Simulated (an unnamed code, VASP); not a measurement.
One calculation of LiTaO3, two programs

```
CELL_PARAMETERS angstrom
2.56948 1.48349 4.58829
-2.56948 1.48349 4.58829
0.00000 -2.96698 4.58829
ATOMIC_POSITIONS crystal
Li 0.71722 0.71722 0.71722
Li 0.21722 0.21722 0.21722
Ta 0.00039 0.00039 0.00039
Ta 0.50039 0.50039 0.50039
O 0.27425 0.63489 0.88215
O 0.63489 0.88215 0.27425
O 0.88215 0.27425 0.63489
O 0.38215 0.13489 0.77425
O 0.77425 0.38215 0.13489
O 0.13489 0.77425 0.38215
```

Alike in both runs: task single point; functional PBEsol; k mesh 6 × 6 × 6; occupations gaussian, width 0.02 eV; no spin polarisation.

|  | VASP | unnamed code |
| --- | --- | --- |
| version | VASP 6.6.1 | unnamed code |
| potentials or method | VASP PAW PBE potentials, release 64 (Li_sv, Ta_pv, O), cutoff 750 eV | scalar-relativistic, plane waves, PAW |
| valence electrons in the cell | 64 | 68 |

```csv
,VASP,unnamed code,unnamed code less VASP
gap on the k mesh at the Fermi level (eV),3.75,3.79,+0.049
least direct gap on the mesh (eV),3.77,3.82,+0.049
pressure (GPa),0.8,0.0,-0.85
"traceless stress, the component that is largest in VASP (GPa)",-0.06,0.00,+0.063
rms of the force components (eV/Å),0.039,0.000,-0.0387
```

VASP's potentials were made for PBE, not for PBEsol, and the unnamed code warns of the same on its side. Atom by atom the forces differ by 0.039 eV/Å (rms over components). VASP's potentials hold 64 valence electrons a cell and the unnamed code's 68, so a difference there can come from the potentials and not from the codes.

Spin-orbit coupling is off throughout.

Time and hardware:

|  | VASP | unnamed code |
| --- | --- | --- |
| wall time | not given | 6.1 s |
| run on | 1 core | 4 threads |
| processor | virtual AMD Turin | Intel Xeon Platinum 8259CL (Skylake/Cascade Lake) |
| launch command | `mpirun -np 1 vasp_std > vasp.out` | `dft run input.yaml --threads 4 --pin off --max-ram 10240MiB --backend cpu --events-out ev --progress --plain --runs-dir out` |

Each run was timed once on a shared host, so it is rough. A time includes anything else that the run computed. The unnamed code was a development build. These times show the scale of the cost.
